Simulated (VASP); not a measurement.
# GaMo (P4/mmm) in VASP: further runs

Runs on GaMo. Level: PBE. Tasks: relaxation of cell and atoms.

All numbers are computed with VASP 6.6.1; they aren't measurements. Logs are shortened: lines on timing, memory, paths and dates and some standing lists are left out, and cuts for length are marked.

**1. The cell of the first run**

Symmetry: P4/mmm, No. 123, tetragonal system. The conventional cell has a = 2.950 Å, b = 2.950 Å, c = 4.000 Å, α = 90.00°, β = 90.00°, γ = 90.00°. Within 3.8 Å of Ga (site symmetry 4/mmm) lie 8 Mo at 2.89 Å and 4 Ga at 2.95 Å. Within 3.8 Å of Mo (site symmetry 4/mmm) lie 8 Ga at 2.89 Å and 4 Mo at 2.95 Å.

**2. Relaxation of cell and atoms, PBE**

The input, INCAR:

```
ALGO = Normal ; EDIFF = 1E-6
EDIFFG = -0.08 ; ENCUT = 600
GGA = PE ; IBRION = 2
ISIF = 3 ; ISMEAR = 0
LASPH = T ; LCHARG = F
LREAL = F ; LWAVE = F
NELM = 80 ; NSW = 36
PREC = Accurate ; SIGMA = 0.2
```

The input, KPOINTS:

```
k-points
0
Gamma
  7 7 5
```

The input, POSCAR:

```
GaMo
1.0
    2.9500000000      0.0000000000      0.0000000000
    0.0000000000      2.9500000000      0.0000000000
    0.0000000000      0.0000000000      4.0000000000
Ga Mo
1 1
Direct
    0.5000000000      0.5000000000      0.5000000000
    0.0000000000      0.0000000000      0.0000000000
```

Potentials or basis: VASP PAW PBE potentials, release 64 (Ga_d, Mo_sv).

Started as:

```
cat potpaw_PBE.64/Ga_d/POTCAR potpaw_PBE.64/Mo_sv/POTCAR > POTCAR
mpirun -np 1 vasp_std > vasp.out
```

OUTCAR:

```text
EDIFF = 1E-6
   EDIFFG = -0.08
   ENCUT = 600
   GGA = PE
   IBRION = 2
   ISIF = 3
   ISMEAR = 0
   LASPH = T
   LREAL = F
   NELM = 80
   NSW = 36
   PREC = Accurate

 ion  position               nearest neighbor table
   1  0.500  0.500  0.500-   2 2.89   2 2.89   2 2.89   2 2.89   2 2.89   2 2.89   2 2.89   2 2.89

   2  0.000  0.000  0.000-   1 2.89   1 2.89   1 2.89   1 2.89   1 2.89   1 2.89   1 2.89   1 2.89

  LATTYP: Found a simple tetragonal cell.
 ALAT       =     2.9500000000
 C/A-ratio  =     1.3559322034

  Lattice vectors:

 A1 = (   2.9500000000,   0.0000000000,   0.0000000000)
 A2 = (   0.0000000000,   2.9500000000,   0.0000000000)
 A3 = (   0.0000000000,   0.0000000000,   4.0000000000)

Analysis of symmetry for initial positions (statically):
=====================================================================
 Subroutine PRICEL returns:
 Original cell was already a primitive cell.

 Routine SETGRP: Setting up the symmetry group for a
 simple tetragonal supercell.

 Subroutine GETGRP returns: Found 16 space group operations
 (whereof 16 operations were pure point group operations)
 out of a pool of 16 trial point group operations.

The static configuration has the point symmetry D_4h.

Analysis of symmetry for dynamics (positions and initial velocities):
=====================================================================
 Subroutine PRICEL returns:
 Original cell was already a primitive cell.

 Routine SETGRP: Setting up the symmetry group for a
 simple tetragonal supercell.

 Subroutine GETGRP returns: Found 16 space group operations
 (whereof 16 operations were pure point group operations)
 out of a pool of 16 trial point group operations.

The dynamic configuration has the point symmetry D_4h.

 Subroutine INISYM returns: Found 16 space group operations
 (whereof 16 operations are pure point group operations),
 and found     1 'primitive' translations

----------------------------------------------------------------------------------------

                                     Primitive cell

  volume of cell :      34.8100

  direct lattice vectors                    reciprocal lattice vectors
     2.950000000  0.000000000  0.000000000     0.338983051  0.000000000  0.000000000
     0.000000000  2.950000000  0.000000000     0.000000000  0.338983051  0.000000000
     0.000000000  0.000000000  4.000000000     0.000000000  0.000000000  0.250000000

  length of vectors
     2.950000000  2.950000000  4.000000000     0.338983051  0.338983051  0.250000000

  position of ions in fractional coordinates (direct lattice)
     0.500000000  0.500000000  0.500000000
     0.000000000  0.000000000  0.000000000

  ion indices of the primitive-cell ions
   primitive index   ion index
                 1           1
                 2           2

----------------------------------------------------------------------------------------

 KPOINTS: k-points

Automatic generation of k-mesh.
 Grid dimensions read from file:
 generate k-points for:    7    7    5

 Generating k-lattice:

  Cartesian coordinates                     Fractional coordinates (reciprocal lattice)
     0.048426150  0.000000000  0.000000000     0.142857143  0.000000000  0.000000000
     0.000000000  0.048426150  0.000000000     0.000000000  0.142857143  0.000000000
     0.000000000  0.000000000  0.050000000     0.000000000  0.000000000  0.200000000

  Length of vectors
     0.048426150  0.048426150  0.050000000

  Shift w.r.t. Gamma in fractional coordinates (k-lattice)
     0.000000000  0.000000000  0.000000000

 Subroutine IBZKPT returns following result:
 ===========================================

 Found     30 irreducible k-points:

 Following reciprocal coordinates:
            Coordinates               Weight
  0.000000  0.000000  0.000000      1.000000
  0.142857  0.000000  0.000000      4.000000
  0.285714  0.000000  0.000000      4.000000
  0.428571  0.000000  0.000000      4.000000
  0.142857  0.142857  0.000000      4.000000
  0.285714  0.142857  0.000000      8.000000
[... 16 lines left out ...]
  0.285714  0.000000  0.400000      8.000000
  0.428571  0.000000  0.400000      8.000000
 [... further k-points ...]
   k-points           NKPTS =     30   k-points in BZ     NKDIM =     30   number of bands    NBANDS=     17
   number of dos      NEDOS =    301   number of ions     NIONS =      2
   total plane-waves  NPLWV =  18432
   dimension x,y,z NGX =    24 NGY =   24 NGZ =   32
   dimension x,y,z NGXF=    48 NGYF=   48 NGZF=   64
   ions per type =               1   1
   NGX,Y,Z   is equivalent  to a cutoff of  13.53, 13.53, 13.30 a.u.
   NGXF,Y,Z  is equivalent  to a cutoff of  27.05, 27.05, 26.60 a.u.
 SYSTEM =  unknown system
   PREC   = accura    normal or accurate (medium, high low for compatibility)
   ISTART =      0    job   : 0-new  1-cont  2-samecut
   ICHARG =      2    charge: 1-file 2-atom 10-const
   ISPIN  =      1    spin polarized calculation?
   LNONCOLLINEAR =      F non collinear calculations
   LSORBIT =      F    spin-orbit coupling
   LASPH  =      T    aspherical Exc in radial PAW
   ENCUT  =  600.0 eV  44.10 Ry    6.64 a.u.   5.89  5.89  7.99*2*pi/ulx,y,z
   NELM   =     80;   NELMIN=  2; NELMDL= -5     # of ELM steps
   EDIFF  = 0.1E-05   stopping-criterion for ELM
   LREAL  =      F    real-space projection
   EDIFFG = -.8E-01   stopping-criterion for IOM
   NSW    =     36    number of steps for IOM
   IBRION =      2    ionic relax: 0-MD 1-quasi-New 2-CG
   NFREE  =      1    steps in history (QN), initial steepest desc. (CG)
   ISIF   =      3    stress and relaxation
   ISYM   =      2    0-nonsym 1-usesym 2-fastsym
   POTIM  = 0.5000    time-step for ionic-motion
   TEBEG  =    0.0;   TEEND  =   0.0 temperature during run
   PSTRESS=    0.0 pullay stress
   NELECT =      27.0000    total number of electrons
   NUPDOWN=      -1.0000    fix difference up-down
   EMIN   =  10.00;   EMAX   =-10.00  energy-range for DOS
   EFERMI =   0.00;   METHOD = LEGACY
   ISMEAR =     0;   SIGMA  =   0.20  broadening in eV -4-tet -1-fermi 0-gaus
   EFERMI_NEDOS =   21; number of points for ismear=-14 and -15
   IALGO  =     38    algorithm
   IMIX   =      4    mixing-type and parameters
     AMIX     =   0.40;   BMIX     =  1.00
     AMIX_MAG =   1.60;   BMIX_MAG =  1.00
  volume/ion in A,a.u.               =      17.41       117.45
  Fermi-wavevector in a.u.,A,eV,Ry     =   1.504162  2.842455 30.783245  2.262505
  Thomas-Fermi vector in A             =   2.615178
   LORBIT       =      0    0 simple, 1 ext, 2 COOP (PROOUT), +10 PAW based schemes
   GGA     = PE    functional components
   LHFCALC =     F    Hartree Fock is set to
   AEXX    =    0.0000 exact exchange contribution
   IVDW    =     0    specifies the selected vdW correction
   LEPSILON=     F    determine dielectric tensor
   LRPA    =     F    only Hartree local field effects (RPA)
 conjugate gradient relaxation of ions
 non-spin polarized calculation
 Gauss-broadening in eV      SIGMA  =   0.20
  energy-cutoff  :      600.00
  volume of cell :       34.81
 maximum number of plane-waves:      1179
 NGX is ok and might be reduce to    24

--------------------------------------- Ionic step        1  -------------------------------------------

 number of electron      26.9999986 magnetization

 Free energy of the ion-electron system (eV)
  ---------------------------------------------------
  ext. energy  EPLUGINS =         0.00000000
  ---------------------------------------------------
  free energy    TOTEN  =       -13.26222005 eV

  energy without entropy =      -13.20292099  energy(sigma->0) =      -13.23257052

 E-fermi :   8.6129     XC(G=0): -12.1230

 val. band max:        8.5885678348   @ k =   0.4286   0.0000   0.0000
 cond. band min:       8.6267605362   @ k =   0.4286   0.2857   0.4000
 fundamental gap:      0.0381927014
 Fermi energy:         8.6129052982

 k-point     1 :       0.0000    0.0000    0.0000
  band No.  band energies     occupation
      1     -52.5459      2.00000
      2     -26.6492      2.00000
      3     -26.3533      2.00000
      4     -26.3533      2.00000
      5      -6.3068      2.00000
      6      -6.1678      2.00000
[... 9 lines left out ...]
     16      10.5883      0.00000
     17      15.1335      0.00000
[... 441 lines left out ...]
 k-point    24 :       0.4286    0.0000    0.4000
  band No.  band energies     occupation
      1     -52.5025      2.00000
      2     -26.7973      2.00000
      3     -26.6166      2.00000
      4     -26.3132      2.00000
      5      -6.2082      2.00000
      6      -6.1765      2.00000
[... 9 lines left out ...]
     16       9.5048      0.00000
     17      11.6629      0.00000

 [... further k-points ...]

------------------------ aborting loop because EDIFF is reached ----------------------------------------

  FORCE on cell =-STRESS in cart. coord.  units (eV):
  Direction    XX          YY          ZZ          XY          YZ          ZX
  --------------------------------------------------------------------------------------
  -------------------------------------------------------------------------------------
  Total       -3.5446471     -3.5446471     -2.9645524      0.0000000      0.0000000     -0.0000000
  in kB     -163.1471774   -163.1471774   -136.4475356      0.0000000      0.0000000     -0.0000000
  external PRESSURE =    -154.2472968 kB  Pullay stress =       0.0000000 kB

 VOLUME and BASIS-vectors are now :
 -----------------------------------------------------------------------------
  energy-cutoff  :      600.00
  volume of cell :       34.81
      direct lattice vectors                 reciprocal lattice vectors
     2.950000000  0.000000000  0.000000000     0.338983051  0.000000000  0.000000000
     0.000000000  2.950000000  0.000000000     0.000000000  0.338983051  0.000000000
     0.000000000  0.000000000  4.000000000     0.000000000  0.000000000  0.250000000
[... 217 lines left out ...]
 POSITION                                       TOTAL-FORCE (eV/Angst)
 -----------------------------------------------------------------------------------
      1.36312      1.36312      2.07497        -0.000000     -0.000000      0.000000
      2.72624      0.00000      4.14995         0.000000      0.000000      0.000000
 -----------------------------------------------------------------------------------
    total drift:                                0.000000      0.000000     -0.000000

  FREE ENERGIE OF THE ION-ELECTRON SYSTEM (eV)
  ---------------------------------------------------
  free  energy   TOTEN  =       -13.4898082507 eV

  energy  without entropy=      -13.4379538225  energy(sigma->0) =      -13.46388104

--------------------------------------- Ionic step        8  -------------------------------------------

 number of electron      27.0000009 magnetization

 Free energy of the ion-electron system (eV)
  ---------------------------------------------------
  ext. energy  EPLUGINS =         0.00000000
  ---------------------------------------------------
  free energy    TOTEN  =       -13.49003259 eV

  energy without entropy =      -13.43621630  energy(sigma->0) =      -13.46312445

 E-fermi :  10.3146     XC(G=0): -12.7704

 val. band max:       10.3076822218   @ k =   0.4286   0.2857   0.4000
 cond. band min:      10.4492111465   @ k =   0.4286   0.0000   0.0000
 fundamental gap:      0.1415289248
 Fermi energy:        10.3145719468

 k-point     1 :       0.0000    0.0000    0.0000
  band No.  band energies     occupation
      1     -50.8899      2.00000
      2     -25.0175      2.00000
      3     -24.5080      2.00000
      4     -24.5080      2.00000
      5      -5.0848      2.00000
      6      -4.8940      2.00000
[... 9 lines left out ...]
     16      13.0437      0.00000
     17      16.6390      0.00000
[... 441 lines left out ...]
 k-point    24 :       0.4286    0.0000    0.4000
  band No.  band energies     occupation
      1     -50.7877      2.00000
      2     -25.3809      2.00000
      3     -24.9253      2.00000
      4     -24.4282      2.00000
      5      -4.9434      2.00000
      6      -4.8826      2.00000
[... 9 lines left out ...]
     16      11.7167      0.00000
     17      13.3002      0.00000

 [... further k-points ...]

------------------------ aborting loop because EDIFF is reached ----------------------------------------

  FORCE on cell =-STRESS in cart. coord.  units (eV):
  Direction    XX          YY          ZZ          XY          YZ          ZX
  --------------------------------------------------------------------------------------
  -------------------------------------------------------------------------------------
  Total        0.0235766      0.0235766      0.1364284      0.0000000      0.0000000      0.0000000
  in kB        1.2232968      1.2232968      7.0787413      0.0000000      0.0000000      0.0000000
  external PRESSURE =       3.1751117 kB  Pullay stress =       0.0000000 kB

 VOLUME and BASIS-vectors are now :
 -----------------------------------------------------------------------------
  energy-cutoff  :      600.00
  volume of cell :       30.88
      direct lattice vectors                 reciprocal lattice vectors
     2.747067921 -0.000000000  0.000000000     0.364024490 -0.000000000  0.000000000
    -0.000000000  2.747067921  0.000000000     0.000000000  0.364024490 -0.000000000
    -0.000000000  0.000000000  4.091856833    -0.000000000 -0.000000000  0.244387827

 POSITION                                       TOTAL-FORCE (eV/Angst)
 -----------------------------------------------------------------------------------
      1.37353      1.37353      2.04593         0.000000     -0.000000      0.000000
     -0.00000      0.00000      0.00000        -0.000000      0.000000      0.000000
 -----------------------------------------------------------------------------------
    total drift:                                0.000000      0.000000     -0.000000

  FREE ENERGIE OF THE ION-ELECTRON SYSTEM (eV)
  ---------------------------------------------------
  free  energy   TOTEN  =       -13.4900325926 eV

  energy  without entropy=      -13.4362162988  energy(sigma->0) =      -13.46312445

 reached required accuracy - stopping structural energy minimisation
```

Run time: 51 s. Hardware: 1 thread of Intel Xeon 8481C, shared host; peak memory 0.17 GiB.

Results:

| Property | Result |
| --- | --- |
| Free energy | -13.4900 eV |
| Relaxed volume | 15.44 Å³/atom |
| Relaxed cell | a = 2.747 Å, b = 2.747 Å, c = 4.092 Å, α = 90.00°, β = 90.00°, γ = 90.00° |
| Space group after relaxing (to 0.1 Å) | P4/mmm (No. 123) |
| Energy gained by relaxing | 113.9 meV/atom |
| Ionic steps | 8 |
| Pressure after relaxing | 0.3 GPa |
| Band gap on the k mesh | zero (an odd number of electrons rules out a gap without spin polarisation) |

Stress tensor (GPa, compression positive):
```
0.12 0.00 0.00
0.00 0.12 0.00
0.00 0.00 0.71
```

Step by step:
```tsv
step	energy change (eV)	largest force (eV/Å)	pressure (GPa)	volume (Å³)
1	0.0000	0.0000	-15.42	34.81
2	0.1187	0.0000	30.89	27.03
3	-0.2092	0.0000	-0.52	31.01
4	-0.2094	0.0000	0.10	30.92
5	-0.2129	0.0000	0.03	30.92
6	-0.2212	0.0000	0.00	30.92
7	-0.2276	0.0000	0.64	30.84
8	-0.2278	0.0000	0.32	30.88
```

Final structure:
```cif
data_structure
_symmetry_space_group_name_H-M 'P 1'
_symmetry_Int_Tables_number 1
_cell_length_a 2.7471
_cell_length_b 2.7471
_cell_length_c 4.0919
_cell_angle_alpha 90.000
_cell_angle_beta 90.000
_cell_angle_gamma 90.000
_cell_volume 30.88
loop_
_atom_site_label
_atom_site_type_symbol
_atom_site_fract_x
_atom_site_fract_y
_atom_site_fract_z
_atom_site_occupancy
Ga1 Ga 0.50000 0.50000 0.50000 1
Mo1 Mo 0.00000 0.00000 0.00000 1
```

Levels at points of the mesh, in eV from the Fermi level:
| k point | band 11 | band 12 | band 13 | band 14 | band 15 | band 16 |
| --- | --- | --- | --- | --- | --- | --- |
| (0.00, 0.00, 0.00) | -3.90 | -3.61 | -1.29 | 1.15 | 1.15 | 2.73 |

**3. Relaxation of cell and atoms, PBE**

This run uses another cell than the first one, of 19.64 Å³/atom.

The input, INCAR:

```
SYSTEM = GaMo
ALGO = Normal ; EDIFF = 1E-6
EDIFFG = -0.08 ; ENCUT = 600
GGA = PE ; IBRION = 2
ISIF = 3 ; ISMEAR = 0
LASPH = .True. ; LCHARG = .False.
LREAL = .False. ; LWAVE = .False.
NELM = 80 ; NSW = 36
PREC = Accurate ; SIGMA = 0.2
```

The input, KPOINTS:

```
k-points
0
Gamma
  6 6 5
  0 0 0
```

The input, POSCAR:

```
GaMo
1.0
    3.0285576800      0.0000000000      0.0000000000
    0.0000000000      3.0285576800      0.0000000000
    0.0000000000      0.0000000000      4.2827847100
Ga Mo
1 1
Direct
    0.5000000000      0.5000000000      0.5000000000
    0.0000000000      0.0000000000      0.0000000000
```

Potentials or basis: VASP PAW PBE potentials, release 64 (Ga_d, Mo_sv).

Started as:

```
cat potpaw_PBE.64/Ga_d/POTCAR potpaw_PBE.64/Mo_sv/POTCAR > POTCAR
mpirun -np 1 vasp_std > vasp.out
```

It took 51 s on 1 thread of Intel Xeon 8481C, shared host; peak memory 0.18 GiB.

The run converged. Its results:

- Free energy: -13.5741 eV
- Relaxed volume: 15.42 Å³/atom
- Relaxed cell: a = 2.724 Å, b = 2.724 Å, c = 4.158 Å, α = 90.00°, β = 90.00°, γ = 90.00°
- Space group after relaxing (to 0.1 Å): P4/mmm (No. 123)
- Energy gained by relaxing: 421.5 meV/atom
- Ionic steps: 11
- Pressure after relaxing: 0.0 GPa
- Band gap on the k mesh: zero (an odd number of electrons rules out a gap without spin polarisation)

The path:
```tsv
step	energy change (eV)	largest force (eV/Å)	pressure (GPa)	volume (Å³)
1	0.0000	0.0000	-24.07	39.28
2	0.1110	0.0000	61.29	24.77
3	-0.8218	0.0000	-1.36	31.03
4	-0.8232	0.0000	-0.24	30.82
5	-0.8233	0.0000	0.68	30.66
6	-0.8342	0.0000	0.61	30.68
7	-0.8410	0.0000	1.19	30.67
8	-0.8425	0.0000	0.91	30.68
9	-0.8425	0.0000	0.95	30.68
10	-0.8410	0.0000	-1.83	31.19
11	-0.8430	0.0000	0.03	30.85
```

Final structure:
```
Ga Mo
1.0
     2.72369    0.00000    0.00000
     0.00000    2.72369    0.00000
     0.00000    0.00000    4.15791
Ga Mo
1 1
Cartesian
  1.3618 1.3618 2.0790
  0.0000 0.0000 0.0000
```

Levels at points of the mesh, in eV from the Fermi level:
```tsv
k point	band 11	band 12	band 13	band 14	band 15	band 16
(0.00, 0.00, 0.00)	-4.03	-3.75	-1.50	1.20	1.20	2.80
(0.50, 0.00, 0.00)	-5.82	-4.32	-2.83	0.05	1.63	4.54
(0.50, 0.50, 0.00)	-2.02	-2.02	-0.99	-0.99	-0.87	2.67
```

Caveat: the volume moved by over 15 % at a fixed basis, so the end points are rough.

The gap in the log of VASP goes by the Fermi energy; the results here count the filled bands.